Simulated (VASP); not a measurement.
# Ga16As16H (a cell with a defect) in VASP: single point with PBE

Aim: the single point of Ga16As16H (a cell with a defect) with PBE.

Everything below comes from runs of VASP 6.6.1. Logs are shortened: lines on timing, memory, paths and dates and some standing lists are left out, and cuts for length are marked.

## 1. The cell of the first run

The cell holds a defect, 33 atoms: a = 9.812 Å, b = 9.812 Å, c = 9.812 Å, α = 109.47°, β = 109.47°, γ = 109.47°.

## 2. Single point, PBE, collinear spin

INCAR

```
PREC = Accurate
ENCUT = 400
EDIFF = 1E-6
ISMEAR = 0
SIGMA = 0.01
LREAL = Auto
LASPH = T
NELM = 200
ALGO = Normal
ISIF = 2
LWAVE = F
LCHARG = T
ISPIN = 2
MAGMOM = 0.02 0 0.01 0 0 0 0 0 0.01 0 0.01 0.02 0 0 0.02 0.02 0.01 0 0 0.01 0 0.02 0 0.01 0 0 0.01 0.01 0.01 0.01 0.01 0.01 0.03
LORBIT = 11
NUPDOWN = 1.0
GGA = PE
LELF = T
LVHAR = T
NBANDS = 170
GGA_COMPAT = F
```

KPOINTS

```
Automatic mesh
0
Gamma
  1 1 1
  0.25 0.25 0.25
```

POSCAR

```
Ga16As16H
1.0
   -5.6649742000      5.6649742000     -5.6649742000
    5.6649742000      5.6649742000      5.6649742000
    5.6649742000     -5.6649742000     -5.6649742000
Ga As H
16 16 1
Direct
   -0.0458607600     -0.0458607600     -0.0458607600
    0.0000000000      0.2500000000      0.7500000000
    0.0000000000      0.5000000000      0.5000000000
    0.0000000000      0.7500000000      0.2500000000
    0.2500000000      0.0000000000      0.7500000000
    0.2500000000      0.2500000000      0.5000000000
    0.2500000000      0.5000000000      0.2500000000
    0.2500000000      0.7500000000      0.0000000000
    0.5000000000      0.0000000000      0.5000000000
    0.5000000000      0.2500000000      0.2500000000
    0.5000000000      0.5000000000      0.0000000000
    0.5000000000      0.7500000000      0.7500000000
    0.7500000000      0.0000000000      0.2500000000
    0.7500000000      0.2500000000      0.0000000000
    0.7500000000      0.5000000000      0.7500000000
    0.7500000000      0.7500000000      0.5000000000
    0.0000000000      0.0000000000      0.7500000000
    0.0000000000      0.2500000000      0.5000000000
    0.0000000000      0.5000000000      0.2500000000
    0.0000000000      0.7500000000      0.0000000000
    0.2500000000      0.0000000000      0.5000000000
    0.2754723100      0.2754723100      0.2754723100
    0.2500000000      0.5000000000      0.0000000000
    0.2500000000      0.7500000000      0.7500000000
    0.5000000000      0.0000000000      0.2500000000
    0.5000000000      0.2500000000      0.0000000000
    0.5000000000      0.5000000000      0.7500000000
    0.5000000000      0.7500000000      0.5000000000
    0.7500000000      0.0000000000      0.0000000000
    0.7500000000      0.2500000000      0.7500000000
    0.7500000000      0.5000000000      0.5000000000
    0.7500000000      0.7500000000      0.2500000000
    0.1214810000      0.1214810000      0.1214810000
```

Potentials or basis: VASP PAW PBE potentials, release 64 (Ga_d, As, H).

On the command line:

```console
$ cat potpaw_PBE.64/Ga_d/POTCAR potpaw_PBE.64/As/POTCAR potpaw_PBE.64/H/POTCAR > POTCAR
$ mpirun -np 1 vasp_std > vasp.out
```

OUTCAR:

```text
PREC = Accurate
   ENCUT = 400
   EDIFF = 1E-6
   ISMEAR = 0
   LREAL = Auto
   LASPH = T
   NELM = 200
   ISIF = 2
   ISPIN = 2
   LORBIT = 11
   NUPDOWN = 1.0
   GGA = PE

 ion  position               nearest neighbor table
   1  0.954  0.954  0.954-  33 1.64  29 2.34  17 2.34  20 2.34
   2  0.000  0.250  0.750-  17 2.45  18 2.45  23 2.45  30 2.45
   3  0.000  0.500  0.500-  18 2.45  19 2.45  24 2.45  31 2.45
   4  0.000  0.750  0.250-  19 2.45  20 2.45  21 2.45  32 2.45
   5  0.250  0.000  0.750-  17 2.45  21 2.45  24 2.45  26 2.45
   6  0.250  0.250  0.500-  22 2.38  21 2.45  18 2.45  27 2.45
[... 24 lines left out ...]
  31  0.750  0.500  0.500-   3 2.45  10 2.45  15 2.45  16 2.45
  32  0.750  0.750  0.250-   4 2.45  11 2.45  13 2.45  16 2.45
  33  0.121  0.121  0.121-  22 1.51   1 1.64

  LATTYP: Found a body centered cubic cell.
 ALAT       =    11.3299484000

  Lattice vectors:

 A1 = (  -5.6649742000,   5.6649742000,  -5.6649742000)
 A2 = (   5.6649742000,   5.6649742000,   5.6649742000)
 A3 = (   5.6649742000,  -5.6649742000,  -5.6649742000)

Analysis of symmetry for initial positions (statically):
=====================================================================
 Subroutine PRICEL returns:
 Original cell was already a primitive cell.

 Routine SETGRP: Setting up the symmetry group for a
 body centered cubic supercell.

 Subroutine GETGRP returns: Found  6 space group operations
 (whereof  6 operations were pure point group operations)
 out of a pool of 48 trial point group operations.

The static configuration has the point symmetry C_3v.

Analysis of symmetry for dynamics (positions and initial velocities):
=====================================================================
 Subroutine PRICEL returns:
 Original cell was already a primitive cell.

 Routine SETGRP: Setting up the symmetry group for a
 body centered cubic supercell.

 Subroutine GETGRP returns: Found  6 space group operations
 (whereof  6 operations were pure point group operations)
 out of a pool of 48 trial point group operations.

The dynamic configuration has the point symmetry C_3v.

Analysis of structural, dynamic, and magnetic symmetry:
=====================================================================
 Subroutine PRICEL returns:
 Original cell was already a primitive cell.

 Routine SETGRP: Setting up the symmetry group for a
 body centered cubic supercell.

 Subroutine GETGRP returns: Found  6 space group operations
 (whereof  6 operations were pure point group operations)
 out of a pool of 48 trial point group operations.

The overall configuration has the point symmetry C_3v.

 Subroutine INISYM returns: Found  6 space group operations
 (whereof  6 operations are pure point group operations),
 and found     1 'primitive' translations

----------------------------------------------------------------------------------------

                                     Primitive cell

  volume of cell :     727.1999

  direct lattice vectors                    reciprocal lattice vectors
    -5.664974200  5.664974200 -5.664974200     0.000000000  0.088261655 -0.088261655
     5.664974200  5.664974200  5.664974200     0.088261655  0.088261655  0.000000000
     5.664974200 -5.664974200 -5.664974200     0.088261655  0.000000000 -0.088261655

  length of vectors
     9.812023138  9.812023138  9.812023138     0.124820830  0.124820830  0.124820830

  position of ions in fractional coordinates (direct lattice)
     0.954139240  0.954139240  0.954139240
     0.000000000  0.250000000  0.750000000
     0.000000000  0.500000000  0.500000000
     0.000000000  0.750000000  0.250000000
     0.250000000  0.000000000  0.750000000
     0.250000000  0.250000000  0.500000000
[... 25 lines left out ...]
     0.750000000  0.750000000  0.250000000
     0.121481000  0.121481000  0.121481000

  ion indices of the primitive-cell ions
   primitive index   ion index
                 1           1
                 2           2
                 3           3
                 4           4
                 5           5
                 6           6
[... 25 lines left out ...]
                32          32
                33          33

----------------------------------------------------------------------------------------

 KPOINTS: Automatic mesh

Automatic generation of k-mesh.
 Grid dimensions read from file:
 generate k-points for:    1    1    1

 Generating k-lattice:

  Cartesian coordinates                     Fractional coordinates (reciprocal lattice)
     0.000000000  0.088261655 -0.088261655     1.000000000  0.000000000  0.000000000
     0.088261655  0.088261655  0.000000000     0.000000000  1.000000000  0.000000000
     0.088261655  0.000000000 -0.088261655     0.000000000  0.000000000  1.000000000

  Length of vectors
     0.124820830  0.124820830  0.124820830

  Shift w.r.t. Gamma in fractional coordinates (k-lattice)
     0.250000000  0.250000000  0.250000000

 Subroutine IBZKPT returns following result:
 ===========================================

 Found      1 irreducible k-points:

 Following reciprocal coordinates:
            Coordinates               Weight
  0.250000  0.250000  0.250000      2.000000
   k-points           NKPTS =      1   k-points in BZ     NKDIM =      1   number of bands    NBANDS=    170
   number of dos      NEDOS =    301   number of ions     NIONS =     33
   total plane-waves  NPLWV = 262144
   dimension x,y,z NGX =    64 NGY =   64 NGZ =   64
   dimension x,y,z NGXF=   128 NGYF=  128 NGZF=  128
   ions per type =              16  16   1
   NGX,Y,Z   is equivalent  to a cutoff of  10.84, 10.84, 10.84 a.u.
   NGXF,Y,Z  is equivalent  to a cutoff of  21.69, 21.69, 21.69 a.u.
 SYSTEM =  unknown system
   PREC   = accura    normal or accurate (medium, high low for compatibility)
   ISTART =      0    job   : 0-new  1-cont  2-samecut
   ICHARG =      2    charge: 1-file 2-atom 10-const
   ISPIN  =      2    spin polarized calculation?
   LNONCOLLINEAR =      F non collinear calculations
   LSORBIT =      F    spin-orbit coupling
   LASPH  =      T    aspherical Exc in radial PAW
   ENCUT  =  400.0 eV  29.40 Ry    5.42 a.u.  16.00 16.00 16.00*2*pi/ulx,y,z
   NELM   =    200;   NELMIN=  2; NELMDL= -5     # of ELM steps
   EDIFF  = 0.1E-05   stopping-criterion for ELM
   LREAL  =      T    real-space projection
   EDIFFG = 0.1E-04   stopping-criterion for IOM
   NSW    =      0    number of steps for IOM
   IBRION =     -1    ionic relax: 0-MD 1-quasi-New 2-CG
   NFREE  =      0    steps in history (QN), initial steepest desc. (CG)
   ISIF   =      2    stress and relaxation
   ISYM   =      2    0-nonsym 1-usesym 2-fastsym
   POTIM  = 0.5000    time-step for ionic-motion
   TEBEG  =    0.0;   TEEND  =   0.0 temperature during run
   PSTRESS=    0.0 pullay stress
   NELECT =     289.0000    total number of electrons
   NUPDOWN=       1.0000    fix difference up-down
   EMIN   =  10.00;   EMAX   =-10.00  energy-range for DOS
   EFERMI =   0.00;   METHOD = LEGACY
   ISMEAR =     0;   SIGMA  =   0.01  broadening in eV -4-tet -1-fermi 0-gaus
   EFERMI_NEDOS =   21; number of points for ismear=-14 and -15
   IALGO  =     38    algorithm
   IMIX   =      4    mixing-type and parameters
     AMIX     =   0.40;   BMIX     =  1.00
     AMIX_MAG =   1.60;   BMIX_MAG =  1.00
  volume/ion in A,a.u.               =      22.04       148.71
  Fermi-wavevector in a.u.,A,eV,Ry     =   1.203620  2.274513 19.710786  1.448702
  Thomas-Fermi vector in A             =   2.339369
   LORBIT       =     11    0 simple, 1 ext, 2 COOP (PROOUT), +10 PAW based schemes
   GGA     = PE    functional components
   LHFCALC =     F    Hartree Fock is set to
   AEXX    =    0.0000 exact exchange contribution
   IVDW    =     0    specifies the selected vdW correction
   LEPSILON=     F    determine dielectric tensor
   LRPA    =     F    only Hartree local field effects (RPA)
 spin polarized calculation
 Gauss-broadening in eV      SIGMA  =   0.01
  energy-cutoff  :      400.00
  volume of cell :      727.20
 maximum number of plane-waves:     13172
 NGX is ok and might be reduce to    64
   NGX = 31   NGY = 31   NGZ = 31

 number of electron     289.0000084 magnetization       0.9999308

 Free energy of the ion-electron system (eV)
  ---------------------------------------------------
  ext. energy  EPLUGINS =         0.00000000
  ---------------------------------------------------
  free energy    TOTEN  =      -130.72796458 eV

  energy without entropy =     -130.72796458  energy(sigma->0) =     -130.72796458

 E-fermi :   3.3699     XC(G=0):  -9.5502

 val. band max:        4.8797617398   @ k =   0.2500   0.2500   0.2500
 cond. band min:       5.1090612891   @ k =   0.2500   0.2500   0.2500
 fundamental gap:      0.2292995493
 Fermi energy:         4.9650121394

 spin component 1

 k-point     1 :       0.2500    0.2500    0.2500
  band No.  band energies     occupation
      1     -11.1754      1.00000
      2     -11.0753      1.00000
      3     -11.0460      1.00000
      4     -11.0460      1.00000
      5     -11.0156      1.00000
      6     -11.0156      1.00000
[... 148 lines left out ...]
    155       6.0966      0.00000
    156       6.1255      0.00000
 Fermi energy:         3.3699160557

 spin component 2

 k-point     1 :       0.2500    0.2500    0.2500
  band No.  band energies     occupation
      1     -11.1283      1.00000
      2     -11.0586      1.00000
      3     -11.0345      1.00000
      4     -11.0345      1.00000
      5     -11.0132      1.00000
      6     -11.0132      1.00000
[... 148 lines left out ...]
    155       6.1211      0.00000
    156       6.1405      0.00000
 [bands above 156 left out]

------------------------ aborting loop because EDIFF is reached ----------------------------------------

  FORCE on cell =-STRESS in cart. coord.  units (eV):
  Direction    XX          YY          ZZ          XY          YZ          ZX
  --------------------------------------------------------------------------------------
  -------------------------------------------------------------------------------------
  Total       21.8791856     21.8791856     21.8791856      1.3216663     -1.3216663     -1.3216663
  in kB       48.2045390     48.2045390     48.2045390      2.9119145     -2.9119145     -2.9119145
  external PRESSURE =      48.2045390 kB  Pullay stress =       0.0000000 kB

 VOLUME and BASIS-vectors are now :
 -----------------------------------------------------------------------------
  energy-cutoff  :      400.00
  volume of cell :      727.20
      direct lattice vectors                 reciprocal lattice vectors
    -5.664974200  5.664974200 -5.664974200     0.000000000  0.088261655 -0.088261655
     5.664974200  5.664974200  5.664974200     0.088261655  0.088261655  0.000000000
     5.664974200 -5.664974200 -5.664974200     0.088261655  0.000000000 -0.088261655

 POSITION                                       TOTAL-FORCE (eV/Angst)
 -----------------------------------------------------------------------------------
      5.40517      5.40517     -5.40517        -0.317407     -0.317407      0.317407
      5.66497     -2.83249     -2.83249         0.129658     -0.074167      0.067690
      5.66497      0.00000      0.00000         0.152289      0.029683     -0.029683
      5.66497      2.83249      2.83249         0.129658     -0.067690      0.074167
      2.83249     -2.83249     -5.66497        -0.067690     -0.074167     -0.129658
      2.83249      0.00000     -2.83249         0.376552     -0.296672     -0.376552
[... 25 lines left out ...]
      1.41624      7.08122     -1.41624        -0.086890     -0.020092      0.086890
      0.68819      0.68819     -0.68819        -0.530864     -0.530864      0.530864
 -----------------------------------------------------------------------------------
    total drift:                               -0.006519     -0.006523      0.006519

  FREE ENERGIE OF THE ION-ELECTRON SYSTEM (eV)
  ---------------------------------------------------
  free  energy   TOTEN  =      -130.7279645821 eV

  energy  without entropy=     -130.7279645821  energy(sigma->0) =     -130.72796458

 total charge

# of ion       s       p       d       tot
------------------------------------------
    1        0.922   0.919  10.012  11.854
    2        0.869   0.804   9.995  11.667
    3        0.871   0.807   9.995  11.673
    4        0.869   0.804   9.995  11.667
    5        0.869   0.804   9.995  11.667
    6        0.867   0.830   9.999  11.697
[... 25 lines left out ...]
   32        1.203   1.614   0.030   2.847
   33        0.601   0.030   0.000   0.631
--------------------------------------------------
tot         33.821  39.041 160.470 233.332

 magnetization (x)

# of ion       s       p       d       tot
------------------------------------------
    1        0.038   0.106   0.001   0.145
    2        0.003   0.002  -0.000   0.004
    3        0.008   0.009   0.000   0.017
    4        0.003   0.002  -0.000   0.004
    5        0.003   0.002  -0.000   0.004
    6        0.001   0.002   0.003   0.006
[... 25 lines left out ...]
   32        0.008   0.002   0.001   0.011
   33        0.008   0.009   0.000   0.018
--------------------------------------------------
tot          0.254   0.272   0.033   0.558
```

Wall time 8.3 min (1 thread of Intel Xeon 8259CL, shared host); peak memory 0.8 GiB.

What came out:

```
Free energy                                           : -130.7280 eV
Pressure                                              : 4.8 GPa
Largest force                                         : 1.981 eV/Å
Net moment                                            : 1.00 μB per cell
Site moments                                          : Ga +0.14, +0.00, +0.02, +0.01, +0.03 (each value once); As +0.01, +0.00, +0.11 (each value once); H +0.02 μB
Valence electrons inside the program's atomic spheres : Ga 11.85, 11.67, 11.70, 11.68 (each value once); As 2.87, 2.85, 2.94 (each value once); H 0.63
```

Forces in eV/Å, atoms in the order of the input:
```
Ga  -0.317 -0.317  0.317
Ga   0.130 -0.074  0.068
Ga   0.152  0.030 -0.030
Ga   0.130 -0.068  0.074
Ga  -0.068 -0.074 -0.130
Ga   0.377 -0.297 -0.377
Ga   0.377  0.377  0.297
Ga  -0.068  0.130  0.074
Ga   0.030  0.030 -0.152
Ga  -0.297  0.377 -0.377
Ga   0.030  0.152 -0.030
Ga   0.036 -0.054  0.054
Ga  -0.074 -0.068 -0.130
Ga  -0.074  0.130  0.068
Ga  -0.054 -0.054 -0.036
Ga  -0.054  0.036  0.054
As  -0.476  0.294  0.476
As  -0.075  0.057  0.031
As  -0.075 -0.031 -0.057
As  -0.476 -0.476 -0.294
As  -0.031  0.057  0.075
As   1.143  1.143 -1.143
As  -0.031 -0.075 -0.057
As  -0.020 -0.087  0.087
As   0.057 -0.031  0.075
As   0.057 -0.075  0.031
As   0.038  0.009 -0.038
As   0.038  0.038 -0.009
As   0.294 -0.476  0.476
As  -0.087 -0.087  0.020
As   0.009  0.038 -0.038
As  -0.087 -0.020  0.087
H   -0.531 -0.531  0.531
```

Stress tensor (GPa, compression positive):
```
 4.82  0.29 -0.29
 0.29  4.82 -0.29
-0.29 -0.29  4.82
```

Caveat: the k points lie up to 0.78 Å⁻¹ apart; the total moment is fixed, so each spin has its own Fermi level and the state may be an excited one.
